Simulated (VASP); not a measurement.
Here is a VASP 6.6.1 calculation.

Contents of INCAR:

```
SYSTEM = SnO
  PREC = Accurate
  ENCUT = 520
  EDIFF = 1E-6
  ISMEAR = 0
  SIGMA = 0.1
  LREAL = .False.
  LASPH = .True.
  NELM = 100
  ALGO = Normal
  ISIF = 2
  LWAVE = .False.
  LCHARG = .True.
  GGA = PE
  LELF = .True.
  LVHAR = .True.
  NBANDS = 50
```

Contents of KPOINTS:

```
regular mesh
0
Gamma
  4 4 2
  0 0 0
```

The input POSCAR:

```
SnO
1.0
    2.7326493059     -2.7348919025      0.0000000000
    2.7326493059      2.7348919025      0.0000000000
    0.0000000000      0.0000000000     10.2803822463
Sn O
4 4
Direct
    0.0001325496     -0.0001325496      0.0085744868
   -0.0001325496      0.0001325496      0.5085744868
    0.4998559591      0.5001440409      0.7344290765
    0.5001440409      0.4998559591      0.2344290765
    0.4997086722      1.0002485129      0.6214982133
    0.5002913278     -0.0002485129      0.1214982133
   -0.0002485129      0.5002913278      0.6214982133
    1.0002485129      0.4997086722      0.1214982133
```

Potentials or basis: VASP PAW PBE potentials, release 64 (Sn_d, O).

Run with:

```bash
$ cat potpaw_PBE.64/Sn_d/POTCAR potpaw_PBE.64/O/POTCAR > POTCAR
$ mpirun -np 1 vasp_std > vasp.out
```

Task: Estimate the band gap on the k mesh.

Result: 0.59 eV.

Task: Predict the largest force.

Result: 0.082 eV/Å.

Stress tensor (GPa, compression positive):
```
0.28 0.00 0.00
0.00 0.16 0.00
0.00 0.00 0.09
```

Caveat: semilocal functionals underestimate gaps, and a narrow one can read as zero; spin-orbit coupling is left out, which moves the levels of the heavy elements. Expect the measured gap to be larger: semilocal functionals such as PBE lack the derivative discontinuity.

A run of the PBE single point behind this (8 atoms in its input) took 2.4 min (wall time) on one MPI rank of Intel Xeon Platinum 8259CL (Skylake/Cascade Lake). The host was shared with other jobs, which can slow a run.
